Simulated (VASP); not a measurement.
# Sn2GeSe3 (I4/mmm) in VASP: a series of runs

The runs below take Sn2GeSe3 through single point, with PBE.

All numbers are computed with VASP 6.6.1; they aren't measurements. Logs are shortened: lines on timing, memory, paths and dates and some standing lists are left out, and cuts for length are marked.

## (1) The cell of the first run

The structure is tetragonal, space group I4/mmm (No. 139). Conventional cell: a = 5.824 Å, b = 5.824 Å, c = 10.621 Å, α = 90.00°, β = 90.00°, γ = 90.00°. Within 3.9 Å of Sn (site symmetry mmm) lie 2 Ge at 2.91 Å and 6 Se at 2.91 to 3.80 Å. Within 3.2 Å of Ge (site symmetry 4/mmm) lie 2 Se at 2.44 Å and 4 Sn at 2.91 Å. Within 3.2 Å of Se (site symmetry 4mm) lie 1 Ge at 2.44 Å and 1 Se at 2.87 Å. Se (site symmetry 4/mmm) has 2 Se at 2.87 Å and 4 Sn at 2.91 Å within 3.8 Å.

The cell was generated, and may not be a known phase.

## (2) Single point, PBE

INCAR

```
  PREC = Accurate
  ENCUT = 520
  EDIFF = 1E-6
  ISMEAR = 0
  SIGMA = 0.1
  LREAL = F
  LASPH = T
  NELM = 60
  ALGO = Normal
  ISIF = 2
  LWAVE = F
  LCHARG = F
  GGA = PE
  NBANDS = 39
```

KPOINTS

```
regular mesh
0
Gamma
  4 4 4
```

POSCAR

```
Sn2GeSe3
1.0
   -2.9120013468      2.9120013468      5.3106602860
    2.9120013468     -2.9120013468      5.3106602860
    2.9120013468      2.9120013468     -5.3106602860
Sn Ge Se
2 1 3
Direct
    0.5000000000      0.0000000000      0.5000000000
    0.0000000000      0.5000000000      0.5000000000
    0.0000000000      0.0000000000      0.0000000000
    0.7700926693      0.7700926693      0.0000000000
    0.2299073307      0.2299073307      0.0000000000
    0.5000000000      0.5000000000      0.0000000000
```

Potentials or basis: VASP PAW PBE potentials, release 64 (Sn_d, Ge_d, Se).

Command:

```console
> cat potpaw_PBE.64/Sn_d/POTCAR potpaw_PBE.64/Ge_d/POTCAR potpaw_PBE.64/Se/POTCAR > POTCAR
> mpirun -np 1 vasp_std > vasp.out
```

OUTCAR:

```text
PREC = Accurate
   ENCUT = 520
   EDIFF = 1E-6
   ISMEAR = 0
   LREAL = F
   LASPH = T
   NELM = 60
   ISIF = 2
   GGA = PE

 ion  position               nearest neighbor table
   1  0.500  0.000  0.500-   3 2.91   6 2.91   6 2.91   3 2.91
   2  0.000  0.500  0.500-   3 2.91   6 2.91   3 2.91   6 2.91
   3  0.000  0.000  0.000-   4 2.44   5 2.44   1 2.91   2 2.91   2 2.91   1 2.91
   4  0.770  0.770  0.000-   3 2.44
   5  0.230  0.230  0.000-   3 2.44
   6  0.500  0.500  0.000-   1 2.91   2 2.91   1 2.91   2 2.91

  LATTYP: Found a body centered tetragonal cell.
 ALAT       =     5.8240026936
 C/A-ratio  =     1.8237149141

  Lattice vectors:

 A1 = (  -2.9120013468,   2.9120013468,   5.3106602860)
 A2 = (   2.9120013468,  -2.9120013468,   5.3106602860)
 A3 = (   2.9120013468,   2.9120013468,  -5.3106602860)

Analysis of symmetry for initial positions (statically):
=====================================================================
 Subroutine PRICEL returns:
 Original cell was already a primitive cell.

 Routine SETGRP: Setting up the symmetry group for a
 body centered tetragonal supercell.

 Subroutine GETGRP returns: Found 16 space group operations
 (whereof 16 operations were pure point group operations)
 out of a pool of 16 trial point group operations.

The static configuration has the point symmetry D_4h.

Analysis of symmetry for dynamics (positions and initial velocities):
=====================================================================
 Subroutine PRICEL returns:
 Original cell was already a primitive cell.

 Routine SETGRP: Setting up the symmetry group for a
 body centered tetragonal supercell.

 Subroutine GETGRP returns: Found 16 space group operations
 (whereof 16 operations were pure point group operations)
 out of a pool of 16 trial point group operations.

The dynamic configuration has the point symmetry D_4h.

 Subroutine INISYM returns: Found 16 space group operations
 (whereof 16 operations are pure point group operations),
 and found     1 'primitive' translations

----------------------------------------------------------------------------------------

                                     Primitive cell

  volume of cell :     180.1323

  direct lattice vectors                    reciprocal lattice vectors
    -2.912001347  2.912001347  5.310660286     0.000000000  0.171703217  0.094150251
     2.912001347 -2.912001347  5.310660286     0.171703217  0.000000000  0.094150251
     2.912001347  2.912001347 -5.310660286     0.171703217  0.171703217  0.000000000

  length of vectors
     6.720313710  6.720313710  6.720313710     0.195822023  0.195822023  0.242825019

  position of ions in fractional coordinates (direct lattice)
     0.500000000  0.000000000  0.500000000
     0.000000000  0.500000000  0.500000000
     0.000000000  0.000000000  0.000000000
     0.770092669  0.770092669  0.000000000
     0.229907331  0.229907331  0.000000000
     0.500000000  0.500000000  0.000000000

  ion indices of the primitive-cell ions
   primitive index   ion index
                 1           1
                 2           2
                 3           3
                 4           4
                 5           5
                 6           6

----------------------------------------------------------------------------------------

 KPOINTS: regular mesh

Automatic generation of k-mesh.
 Grid dimensions read from file:
 generate k-points for:    4    4    4

 Generating k-lattice:

  Cartesian coordinates                     Fractional coordinates (reciprocal lattice)
     0.000000000  0.042925804  0.023537563     0.250000000 -0.000000000  0.000000000
     0.042925804  0.000000000  0.023537563    -0.000000000  0.250000000  0.000000000
     0.042925804  0.042925804  0.000000000     0.000000000  0.000000000  0.250000000

  Length of vectors
     0.048955506  0.048955506  0.060706255

  Shift w.r.t. Gamma in fractional coordinates (k-lattice)
     0.000000000  0.000000000  0.000000000

 Subroutine IBZKPT returns following result:
 ===========================================

 Found     13 irreducible k-points:

 Following reciprocal coordinates:
            Coordinates               Weight
  0.000000  0.000000  0.000000      1.000000
  0.250000 -0.000000  0.000000      8.000000
  0.500000 -0.000000  0.000000      4.000000
  0.250000  0.250000  0.000000      8.000000
  0.500000  0.250000  0.000000     16.000000
 -0.250000  0.250000  0.000000      4.000000
  0.500000  0.500000  0.000000      2.000000
  0.250000  0.250000  0.250000      2.000000
 -0.250000  0.250000  0.250000      4.000000
  0.500000  0.500000  0.250000      4.000000
 -0.250000  0.500000  0.250000      8.000000
 -0.250000 -0.250000  0.250000      2.000000
  0.500000  0.500000  0.500000      1.000000
   k-points           NKPTS =     13   k-points in BZ     NKDIM =     13   number of bands    NBANDS=     39
   number of dos      NEDOS =    301   number of ions     NIONS =      6
   total plane-waves  NPLWV = 125000
   dimension x,y,z NGX =    50 NGY =   50 NGZ =   50
   dimension x,y,z NGXF=   100 NGYF=  100 NGZF=  100
   ions per type =               2   1   3
   NGX,Y,Z   is equivalent  to a cutoff of  12.37, 12.37, 12.37 a.u.
   NGXF,Y,Z  is equivalent  to a cutoff of  24.74, 24.74, 24.74 a.u.
 SYSTEM =  unknown system
   PREC   = accura    normal or accurate (medium, high low for compatibility)
   ISTART =      0    job   : 0-new  1-cont  2-samecut
   ICHARG =      2    charge: 1-file 2-atom 10-const
   ISPIN  =      1    spin polarized calculation?
   LNONCOLLINEAR =      F non collinear calculations
   LSORBIT =      F    spin-orbit coupling
   LASPH  =      T    aspherical Exc in radial PAW
   ENCUT  =  520.0 eV  38.22 Ry    6.18 a.u.  12.50 12.50 12.50*2*pi/ulx,y,z
   NELM   =     60;   NELMIN=  2; NELMDL= -5     # of ELM steps
   EDIFF  = 0.1E-05   stopping-criterion for ELM
   LREAL  =      F    real-space projection
   EDIFFG = 0.1E-04   stopping-criterion for IOM
   NSW    =      0    number of steps for IOM
   IBRION =     -1    ionic relax: 0-MD 1-quasi-New 2-CG
   NFREE  =      0    steps in history (QN), initial steepest desc. (CG)
   ISIF   =      2    stress and relaxation
   ISYM   =      2    0-nonsym 1-usesym 2-fastsym
   POTIM  = 0.5000    time-step for ionic-motion
   TEBEG  =    0.0;   TEEND  =   0.0 temperature during run
   PSTRESS=    0.0 pullay stress
   NELECT =      60.0000    total number of electrons
   NUPDOWN=      -1.0000    fix difference up-down
   EMIN   =  10.00;   EMAX   =-10.00  energy-range for DOS
   EFERMI =   0.00;   METHOD = LEGACY
   ISMEAR =     0;   SIGMA  =   0.10  broadening in eV -4-tet -1-fermi 0-gaus
   EFERMI_NEDOS =   21; number of points for ismear=-14 and -15
   IALGO  =     38    algorithm
   IMIX   =      4    mixing-type and parameters
     AMIX     =   0.40;   BMIX     =  1.00
     AMIX_MAG =   1.60;   BMIX_MAG =  1.00
  volume/ion in A,a.u.               =      30.02       202.60
  Fermi-wavevector in a.u.,A,eV,Ry     =   1.134823  2.144504 17.521891  1.287823
  Thomas-Fermi vector in A             =   2.271527
   LORBIT       =      0    0 simple, 1 ext, 2 COOP (PROOUT), +10 PAW based schemes
   GGA     = PE    functional components
   LHFCALC =     F    Hartree Fock is set to
   AEXX    =    0.0000 exact exchange contribution
   IVDW    =     0    specifies the selected vdW correction
   LEPSILON=     F    determine dielectric tensor
   LRPA    =     F    only Hartree local field effects (RPA)
 non-spin polarized calculation
 Gauss-broadening in eV      SIGMA  =   0.10
  energy-cutoff  :      520.00
  volume of cell :      180.13
 maximum number of plane-waves:      4891
 NGX is ok and might be reduce to    50

 number of electron      60.0000011 magnetization

 Free energy of the ion-electron system (eV)
  ---------------------------------------------------
  ext. energy  EPLUGINS =         0.00000000
  ---------------------------------------------------
  free energy    TOTEN  =       -21.39993653 eV

  energy without entropy =      -21.36787949  energy(sigma->0) =      -21.38390801

 E-fermi :   3.7013     XC(G=0):  -8.9245

 val. band max:        3.6825829117   @ k =   0.5000   0.2500   0.0000
 cond. band min:       3.7386766447   @ k =   0.2500  -0.0000   0.0000
 fundamental gap:      0.0560937331
 Fermi energy:         3.7013230939

 k-point     1 :       0.0000    0.0000    0.0000
  band No.  band energies     occupation
      1     -20.9114      2.00000
      2     -20.8928      2.00000
      3     -20.8923      2.00000
      4     -20.8536      2.00000
      5     -20.8536      2.00000
      6     -18.3164      2.00000
[... 31 lines left out ...]
     38       9.1704      0.00000
     39      10.8105      0.00000

 k-point     2 :       0.2500   -0.0000    0.0000
  band No.  band energies     occupation
      1     -20.9098      2.00000
      2     -20.8922      2.00000
      3     -20.8921      2.00000
      4     -20.8535      2.00000
      5     -20.8533      2.00000
      6     -18.3130      2.00000
[... 31 lines left out ...]
     38       9.6823      0.00000
     39       9.7135      0.00000

 k-point     3 :       0.5000   -0.0000    0.0000
  band No.  band energies     occupation
      1     -20.9082      2.00000
      2     -20.8919      2.00000
      3     -20.8915      2.00000
      4     -20.8535      2.00000
      5     -20.8530      2.00000
      6     -18.3064      2.00000
[... 370 lines left out ...]
 k-point    12 :      -0.2500   -0.2500    0.2500
  band No.  band energies     occupation
      1     -20.9114      2.00000
      2     -20.8928      2.00000
      3     -20.8923      2.00000
      4     -20.8535      2.00000
      5     -20.8535      2.00000
      6     -18.3161      2.00000
[... 31 lines left out ...]
     38       9.5691      0.00000
     39       9.5952      0.00000

 k-point    13 :       0.5000    0.5000    0.5000
  band No.  band energies     occupation
      1     -20.9114      2.00000
      2     -20.8928      2.00000
      3     -20.8923      2.00000
      4     -20.8535      2.00000
      5     -20.8535      2.00000
      6     -18.3159      2.00000
[... 31 lines left out ...]
     38       9.2118      0.00000
     39       9.2805      0.00000

------------------------ aborting loop because EDIFF is reached ----------------------------------------

  FORCE on cell =-STRESS in cart. coord.  units (eV):
  Direction    XX          YY          ZZ          XY          YZ          ZX
  --------------------------------------------------------------------------------------
  -------------------------------------------------------------------------------------
  Total        0.0050211      0.0050211      0.2326050      0.0000000     -0.0000000      0.0000000
  in kB        0.0446599      0.0446599      2.0688926      0.0000000     -0.0000000      0.0000000
  external PRESSURE =       0.7194041 kB  Pullay stress =       0.0000000 kB

 VOLUME and BASIS-vectors are now :
 -----------------------------------------------------------------------------
  energy-cutoff  :      520.00
  volume of cell :      180.13
      direct lattice vectors                 reciprocal lattice vectors
    -2.912001347  2.912001347  5.310660286     0.000000000  0.171703217  0.094150251
     2.912001347 -2.912001347  5.310660286     0.171703217  0.000000000  0.094150251
     2.912001347  2.912001347 -5.310660286     0.171703217  0.171703217  0.000000000

 POSITION                                       TOTAL-FORCE (eV/Angst)
 -----------------------------------------------------------------------------------
      0.00000      2.91200      0.00000         0.000000      0.000000      0.000000
      2.91200      0.00000      0.00000         0.000000      0.000000      0.000000
      0.00000      0.00000      0.00000         0.000000      0.000000      0.000000
      0.00000      0.00000      8.17940        -0.000000     -0.000000     -0.018516
      0.00000      0.00000      2.44192        -0.000000     -0.000000      0.018516
      0.00000      0.00000      5.31066         0.000000      0.000000      0.000000
 -----------------------------------------------------------------------------------
    total drift:                                0.000000      0.000000     -0.000000

  FREE ENERGIE OF THE ION-ELECTRON SYSTEM (eV)
  ---------------------------------------------------
  free  energy   TOTEN  =       -21.3999365344 eV

  energy  without entropy=      -21.3678794856  energy(sigma->0) =      -21.38390801
```

Wall time 1.8 min (1 thread of Intel Xeon Platinum 8259CL at 2.50GHz (Skylake/Cascade Lake), shared host); peak memory 0.39 GiB.

Results:

| Item | Value |
| --- | --- |
| Free energy | -21.3999 eV |
| Pressure | 0.1 GPa |
| Largest force | 0.019 eV/Å |
| Band gap on the k mesh | zero (bands 30 and 31 overlap by 1.26 eV) |

Forces in eV/Å, atoms in the order of the input:
```
Sn   0.000  0.000  0.000
Sn   0.000  0.000  0.000
Ge   0.000  0.000  0.000
Se   0.000  0.000 -0.019
Se   0.000  0.000  0.019
Se   0.000  0.000  0.000
```

Stress tensor (GPa, compression positive):
```
0.00 0.00 0.00
0.00 0.00 0.00
0.00 0.00 0.21
```

Levels at points of the mesh, in eV from the Fermi level:
| k point | band 26 | band 27 | band 28 | band 29 | band 30 | band 31 | band 32 | band 33 | band 34 | band 35 |
| --- | --- | --- | --- | --- | --- | --- | --- | --- | --- | --- |
| (0.00, 0.00, 0.00) | -2.77 | -2.16 | -2.16 | -0.25 | 0.37 | 0.40 | 0.40 | 0.46 | 1.64 | 3.79 |
| (0.50, 0.00, 0.00) | -1.88 | -1.72 | -1.34 | -0.98 | -0.53 | 0.31 | 1.32 | 1.49 | 1.92 | 3.04 |
| (0.50, 0.50, 0.00) | -1.11 | -0.83 | -0.49 | -0.45 | 0.13 | 0.55 | 0.63 | 1.47 | 1.60 | 1.94 |
| (0.50, 0.50, 0.50) | -2.51 | -1.45 | -0.87 | -0.87 | -0.63 | -0.63 | 0.05 | 1.09 | 1.41 | 4.23 |

Caveat: spin-orbit coupling is left out, which moves the levels of the heavy elements.

## (3) Single point, PBE

This run uses another cell than the first one, of 32.72 Å³/atom.

INCAR

```
SYSTEM = Sn2GeSe3
  PREC = Accurate
  ENCUT = 520
  EDIFF = 1E-6
  ISMEAR = 0
  SIGMA = 0.1
  LREAL = .False.
  LASPH = .True.
  NELM = 60
  ALGO = Normal
  ISIF = 2
  LWAVE = .False.
  LCHARG = .False.
  GGA = PE
  NBANDS = 39
```

KPOINTS

```
Automatic mesh
0
Gamma
  4 4 4
  0 0 0
```

POSCAR

```
Sn2GeSe3
1.0
   -3.2705223200      3.2705223200      4.5883538400
    3.2705223200     -3.2705223200      4.5883538400
    3.2705223200      3.2705223200     -4.5883538400
Sn Ge Se
2 1 3
Direct
    0.5000000000      0.0000000000      0.5000000000
    0.0000000000      0.5000000000      0.5000000000
    0.0000000000      0.0000000000      0.0000000000
    0.7654921300      0.7654921300      0.0000000000
    0.2345078700      0.2345078700      0.0000000000
    0.5000000000      0.5000000000      0.0000000000
```

Potentials or basis: VASP PAW PBE potentials, release 64 (Sn_d, Ge_d, Se).

Command:

```console
> cat potpaw_PBE.64/Sn_d/POTCAR potpaw_PBE.64/Ge_d/POTCAR potpaw_PBE.64/Se/POTCAR > POTCAR
> mpirun -np 1 vasp_std > vasp.out
```

Wall time 84 s (1 thread of Intel Xeon Platinum 8259CL at 2.50GHz (Skylake/Cascade Lake), shared host); peak memory 0.38 GiB.

Results (log left out):

| Property | Result |
| --- | --- |
| Free energy | -19.0637 eV |
| Pressure | 3.6 GPa |
| Largest force | 2.257 eV/Å |
| Band gap on the k mesh | zero (bands 30 and 31 overlap by 0.94 eV) |

Forces in eV/Å, atoms in the order of the input:
```
Sn   0.000  0.000  0.000
Sn   0.000  0.000  0.000
Ge   0.000  0.000  0.000
Se   0.000  0.000 -2.257
Se   0.000  0.000  2.257
Se   0.000  0.000  0.000
```

Stress tensor (GPa, compression positive):
```
-4.85  0.00  0.00
 0.00 -4.85  0.00
 0.00  0.00 20.56
```

Levels at points of the mesh, in eV from the Fermi level:
| k point | band 26 | band 27 | band 28 | band 29 | band 30 | band 31 | band 32 | band 33 | band 34 | band 35 |
| --- | --- | --- | --- | --- | --- | --- | --- | --- | --- | --- |
| (0.00, 0.00, 0.00) | -3.66 | -2.81 | -2.81 | -0.64 | 0.64 | 0.64 | 1.25 | 1.37 | 1.68 | 2.98 |
| (0.50, 0.00, 0.00) | -2.85 | -2.77 | -1.54 | -1.51 | -0.41 | -0.30 | 0.47 | 0.67 | 0.99 | 2.11 |
| (0.50, 0.50, 0.00) | -2.01 | -1.96 | -1.07 | -0.52 | -0.25 | 0.51 | 0.84 | 0.88 | 0.98 | 1.21 |
| (0.50, 0.50, 0.50) | -2.63 | -2.11 | -2.11 | -0.97 | 0.09 | 0.09 | 1.16 | 1.55 | 1.65 | 3.06 |

Caveat: the stress differs along the axes, from -5 to 21 GPa; spin-orbit coupling is left out, which moves the levels of the heavy elements; forces of over 1 eV/Å act on the atoms, so gaps and moduli don't describe the material at rest.

The gap in the log of VASP goes by the Fermi energy; the results here count the filled bands.